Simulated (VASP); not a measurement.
# Zr (P6_3/mmc) in VASP: single point with LDA

Aim: the single point of Zr with LDA.

Program: VASP 6.6.1. These are calculated values, not measurements. Logs are shortened: lines on timing, memory, paths and dates and some standing lists are left out, and cuts for length are marked.

## (1) The cell of the first run

It takes space group P6_3/mmc (No. 194, hexagonal). Conventional cell: a = 3.143 Å, b = 3.143 Å, c = 5.092 Å, α = 90.00°, β = 90.00°, γ = 120.00°. Within 4.1 Å of Zr (site symmetry -6m2) lie 12 Zr at 3.13 to 3.14 Å.

## (2) Single point, LDA

Input file INCAR:

```
ALGO = Normal ; EDIFF = 1E-6
ENCUT = 500 ; GGA = CA
GGA_COMPAT = False ; ISIF = 2
ISMEAR = 0 ; LASPH = True
LCHARG = False ; LREAL = False
LWAVE = False ; NBANDS = 19
NELM = 120 ; PREC = Accurate
SIGMA = 0.1
```

Input file KPOINTS:

```
k-points
0
Gamma
  15 15 8
```

Input file POSCAR:

```
Zr
1.0
    3.1433764730      0.0000000000      0.0000000000
   -1.5716882365      2.7222438792      0.0000000000
    0.0000000000      0.0000000000      5.0918254659
Zr
2
Direct
    0.3333333333      0.6666666667      0.2500000000
    0.6666666667      0.3333333333      0.7500000000
```

Potentials or basis: VASP PAW LDA potentials, release 64 (Zr_sv).

Started as:

```bash
> cat potpaw_LDA.64/Zr_sv/POTCAR > POTCAR
> mpirun -np 1 vasp_std > vasp.out
```

OUTCAR:

```text
EDIFF = 1E-6
   ENCUT = 500
   GGA = CA
   ISIF = 2
   ISMEAR = 0
   LASPH = True
   LREAL = False
   NELM = 120
   PREC = Accurate

 ion  position               nearest neighbor table
   1  0.333  0.667  0.250-   2 3.13   2 3.13   2 3.13   2 3.13   2 3.13   2 3.13
   2  0.667  0.333  0.750-   1 3.13   1 3.13   1 3.13   1 3.13   1 3.13   1 3.13

  LATTYP: Found a hexagonal cell.
 ALAT       =     3.1433764730
 C/A-ratio  =     1.6198586169

  Lattice vectors:

 A1 = (   3.1433764730,   0.0000000000,   0.0000000000)
 A2 = (  -1.5716882365,   2.7222438792,   0.0000000000)
 A3 = (   0.0000000000,   0.0000000000,   5.0918254659)

Analysis of symmetry for initial positions (statically):
=====================================================================
 Subroutine PRICEL returns:
 Original cell was already a primitive cell.

 Routine SETGRP: Setting up the symmetry group for a
 hexagonal supercell.

 Subroutine GETGRP returns: Found 24 space group operations
 (whereof 12 operations were pure point group operations)
 out of a pool of 24 trial point group operations.

The static configuration has the point symmetry D_3d.
 The point group associated with its full space group is D_6h.

Analysis of symmetry for dynamics (positions and initial velocities):
=====================================================================
 Subroutine PRICEL returns:
 Original cell was already a primitive cell.

 Routine SETGRP: Setting up the symmetry group for a
 hexagonal supercell.

 Subroutine GETGRP returns: Found 24 space group operations
 (whereof 12 operations were pure point group operations)
 out of a pool of 24 trial point group operations.

The dynamic configuration has the point symmetry D_3d.
 The point group associated with its full space group is D_6h.

 Subroutine INISYM returns: Found 24 space group operations
 (whereof 12 operations are pure point group operations),
 and found     1 'primitive' translations

----------------------------------------------------------------------------------------

                                     Primitive cell

  volume of cell :      43.5709

  direct lattice vectors                    reciprocal lattice vectors
     3.143376473  0.000000000  0.000000000     0.318129250  0.183672008  0.000000000
    -1.571688237  2.722243879  0.000000000     0.000000000  0.367344016  0.000000000
     0.000000000  0.000000000  5.091825466     0.000000000  0.000000000  0.196393220

  length of vectors
     3.143376473  3.143376473  5.091825466     0.367344016  0.367344016  0.196393220

  position of ions in fractional coordinates (direct lattice)
     0.333333333  0.666666667  0.250000000
     0.666666667  0.333333333  0.750000000

  ion indices of the primitive-cell ions
   primitive index   ion index
                 1           1
                 2           2

----------------------------------------------------------------------------------------

 KPOINTS: k-points

Automatic generation of k-mesh.
 Grid dimensions read from file:
 generate k-points for:   15   15    8

 Generating k-lattice:

  Cartesian coordinates                     Fractional coordinates (reciprocal lattice)
     0.021208617  0.012244801  0.000000000     0.066666667  0.000000000  0.000000000
     0.000000000  0.024489601  0.000000000     0.000000000  0.066666667  0.000000000
     0.000000000  0.000000000  0.024549153     0.000000000  0.000000000  0.125000000

  Length of vectors
     0.024489601  0.024489601  0.024549153

  Shift w.r.t. Gamma in fractional coordinates (k-lattice)
     0.000000000  0.000000000  0.000000000

 Subroutine IBZKPT returns following result:
 ===========================================

 Found    135 irreducible k-points:

 Following reciprocal coordinates:
            Coordinates               Weight
  0.000000  0.000000  0.000000      1.000000
  0.066667  0.000000  0.000000      6.000000
  0.133333  0.000000  0.000000      6.000000
  0.200000  0.000000  0.000000      6.000000
  0.266667  0.000000  0.000000      6.000000
  0.333333  0.000000  0.000000      6.000000
[... 16 lines left out ...]
  0.333333  0.200000  0.000000     12.000000
  0.400000  0.200000  0.000000      6.000000
 [... further k-points ...]
   k-points           NKPTS =    135   k-points in BZ     NKDIM =    135   number of bands    NBANDS=     19
   number of dos      NEDOS =    301   number of ions     NIONS =      2
   total plane-waves  NPLWV =  23040
   dimension x,y,z NGX =    24 NGY =   24 NGZ =   40
   dimension x,y,z NGXF=    48 NGYF=   48 NGZF=   80
   ions per type =               2
   NGX,Y,Z   is equivalent  to a cutoff of  12.69, 12.69, 13.06 a.u.
   NGXF,Y,Z  is equivalent  to a cutoff of  25.39, 25.39, 26.12 a.u.
 SYSTEM =  unknown system
   PREC   = accura    normal or accurate (medium, high low for compatibility)
   ISTART =      0    job   : 0-new  1-cont  2-samecut
   ICHARG =      2    charge: 1-file 2-atom 10-const
   ISPIN  =      1    spin polarized calculation?
   LNONCOLLINEAR =      F non collinear calculations
   LSORBIT =      F    spin-orbit coupling
   LASPH  =      T    aspherical Exc in radial PAW
   ENCUT  =  500.0 eV  36.75 Ry    6.06 a.u.   5.73  5.73  9.28*2*pi/ulx,y,z
   NELM   =    120;   NELMIN=  2; NELMDL= -5     # of ELM steps
   EDIFF  = 0.1E-05   stopping-criterion for ELM
   LREAL  =      F    real-space projection
   EDIFFG = 0.1E-04   stopping-criterion for IOM
   NSW    =      0    number of steps for IOM
   IBRION =     -1    ionic relax: 0-MD 1-quasi-New 2-CG
   NFREE  =      0    steps in history (QN), initial steepest desc. (CG)
   ISIF   =      2    stress and relaxation
   ISYM   =      2    0-nonsym 1-usesym 2-fastsym
   POTIM  = 0.5000    time-step for ionic-motion
   TEBEG  =    0.0;   TEEND  =   0.0 temperature during run
   PSTRESS=    0.0 pullay stress
   NELECT =      24.0000    total number of electrons
   NUPDOWN=      -1.0000    fix difference up-down
   EMIN   =  10.00;   EMAX   =-10.00  energy-range for DOS
   EFERMI =   0.00;   METHOD = LEGACY
   ISMEAR =     0;   SIGMA  =   0.10  broadening in eV -4-tet -1-fermi 0-gaus
   EFERMI_NEDOS =   21; number of points for ismear=-14 and -15
   IALGO  =     38    algorithm
   IMIX   =      4    mixing-type and parameters
     AMIX     =   0.40;   BMIX     =  1.00
     AMIX_MAG =   1.60;   BMIX_MAG =  1.00
  volume/ion in A,a.u.               =      21.79       147.02
  Fermi-wavevector in a.u.,A,eV,Ry     =   1.341981  2.535976 24.502898  1.800912
  Thomas-Fermi vector in A             =   2.470171
   LORBIT       =      0    0 simple, 1 ext, 2 COOP (PROOUT), +10 PAW based schemes
   GGA     = CA    functional components
   LHFCALC =     F    Hartree Fock is set to
   AEXX    =    0.0000 exact exchange contribution
   IVDW    =     0    specifies the selected vdW correction
   LEPSILON=     F    determine dielectric tensor
   LRPA    =     F    only Hartree local field effects (RPA)
 non-spin polarized calculation
 Gauss-broadening in eV      SIGMA  =   0.10
  energy-cutoff  :      500.00
  volume of cell :       43.57
 maximum number of plane-waves:      1128
 NGX is ok and might be reduce to    24

 number of electron      23.9999999 magnetization

 Free energy of the ion-electron system (eV)
  ---------------------------------------------------
  ext. energy  EPLUGINS =         0.00000000
  ---------------------------------------------------
  free energy    TOTEN  =       -18.58957727 eV

  energy without entropy =      -18.57892373  energy(sigma->0) =      -18.58425050

 E-fermi :   9.5651     XC(G=0): -11.5998

 val. band max:        9.5624339814   @ k =   0.0667   0.0667   0.3750
 cond. band min:       9.5712003833   @ k =   0.4667   0.0000   0.0000
 fundamental gap:      0.0087664019
 Fermi energy:         9.5650867523

 k-point     1 :       0.0000    0.0000    0.0000
  band No.  band energies     occupation
      1     -38.8851      2.00000
      2     -38.6895      2.00000
      3     -17.6675      2.00000
      4     -16.5832      2.00000
      5     -16.5832      2.00000
      6     -16.4447      2.00000
[... 11 lines left out ...]
     18      11.8977      0.00000
     19      14.3064      0.00000

 k-point     2 :       0.0667    0.0000    0.0000
  band No.  band energies     occupation
      1     -38.8781      2.00000
      2     -38.6862      2.00000
      3     -17.6505      2.00000
      4     -16.6238      2.00000
      5     -16.5961      2.00000
      6     -16.4643      2.00000
[... 11 lines left out ...]
     18      11.7743      0.00000
     19      14.3968      0.00000

 k-point     3 :       0.1333    0.0000    0.0000
  band No.  band energies     occupation
      1     -38.8579      2.00000
      2     -38.6770      2.00000
      3     -17.6010      2.00000
      4     -16.7383      2.00000
      5     -16.6315      2.00000
      6     -16.5805      2.00000
[... 11 lines left out ...]
     18      11.6139      0.00000
     19      14.6022      0.00000

 k-point     4 :       0.2000    0.0000    0.0000
  band No.  band energies     occupation
      1     -38.8274      2.00000
      2     -38.6641      2.00000
      3     -17.5233      2.00000
      4     -16.9063      2.00000
      5     -16.7457      2.00000
      6     -16.6816      2.00000
[... 11 lines left out ...]
     18      12.1845      0.00000
     19      14.8188      0.00000

 k-point     5 :       0.2667    0.0000    0.0000
  band No.  band energies     occupation
      1     -38.7907      2.00000
      2     -38.6506      2.00000
      3     -17.4246      2.00000
      4     -17.0975      2.00000
      5     -16.9273      2.00000
      6     -16.7370      2.00000
[... 11 lines left out ...]
     18      12.9276      0.00000
     19      14.9903      0.00000
[... 334 lines left out ...]
      2     -38.6377      2.00000
      3     -17.2873      2.00000
      4     -17.1844      2.00000
      5     -17.1570      2.00000
      6     -16.8151      2.00000
[... 11 lines left out ...]
     18      14.6145      0.00000
     19      14.7368      0.00000

 k-point    22 :       0.2667    0.2000    0.0000
  band No.  band energies     occupation
      1     -38.7122      2.00000
      2     -38.6335      2.00000
      3     -17.3002      2.00000
      4     -17.2019      2.00000
      5     -17.1841      2.00000
      6     -16.9052      2.00000
[... 11 lines left out ...]
     18      14.6866      0.00000
     19      15.6004      0.00000

 k-point    23 :       0.3333    0.2000    0.0000
  band No.  band energies     occupation
      1     -38.6871      2.00000
      2     -38.6343      2.00000
      3     -17.3786      2.00000
      4     -17.2116      2.00000
      5     -17.0905      2.00000
      6     -16.9887      2.00000
[... 11 lines left out ...]
     18      14.6563      0.00000
     19      16.3736      0.00000

 k-point    24 :       0.4000    0.2000    0.0000
  band No.  band energies     occupation
      1     -38.6762      2.00000
      2     -38.6365      2.00000
      3     -17.4059      2.00000
      4     -17.2078      2.00000
      5     -17.0450      2.00000
      6     -17.0261      2.00000
[... 11 lines left out ...]
     18      14.6383      0.00000
     19      16.5874      0.00000

 [... further k-points ...]
[... 5 lines left out ...]
  --------------------------------------------------------------------------------------
  -------------------------------------------------------------------------------------
  Total        0.0105798      0.0105798      0.0327406      0.0000000      0.0000000      0.0000000
  in kB        0.3890367      0.3890367      1.2039265      0.0000000      0.0000000      0.0000000
  external PRESSURE =       0.6606666 kB  Pullay stress =       0.0000000 kB

 VOLUME and BASIS-vectors are now :
 -----------------------------------------------------------------------------
  energy-cutoff  :      500.00
  volume of cell :       43.57
      direct lattice vectors                 reciprocal lattice vectors
     3.143376473  0.000000000  0.000000000     0.318129250  0.183672008  0.000000000
    -1.571688237  2.722243879  0.000000000     0.000000000  0.367344016  0.000000000
     0.000000000  0.000000000  5.091825466     0.000000000  0.000000000  0.196393220

 POSITION                                       TOTAL-FORCE (eV/Angst)
 -----------------------------------------------------------------------------------
     -0.00000      1.81483      1.27296         0.000000     -0.000000      0.000000
      1.57169      0.90741      3.81887        -0.000000      0.000000      0.000000
 -----------------------------------------------------------------------------------
    total drift:                               -0.000000      0.000000     -0.000000

  FREE ENERGIE OF THE ION-ELECTRON SYSTEM (eV)
  ---------------------------------------------------
  free  energy   TOTEN  =       -18.5895772651 eV

  energy  without entropy=      -18.5789237291  energy(sigma->0) =      -18.58425050
```

It took 50 s on 1 thread of Intel Xeon 8481C, shared host; peak memory 0.2 GiB.

Results:

- Free energy: -18.5896 eV
- Pressure: 0.1 GPa
- Band gap on the k mesh: zero (bands 12 and 13 overlap by 1.35 eV)

Levels at points of the mesh, in eV from the Fermi level:
```csv
k point,band 9,band 10,band 11,band 12,band 13,band 14,band 15,band 16
"(0.00, 0.00, 0.00)",-5.75,-3.23,0.84,0.86,0.86,1.38,1.57,1.57
"(0.00, 0.00, 0.50)",-4.00,-4.00,-0.05,-0.05,0.78,0.78,0.78,0.78
```
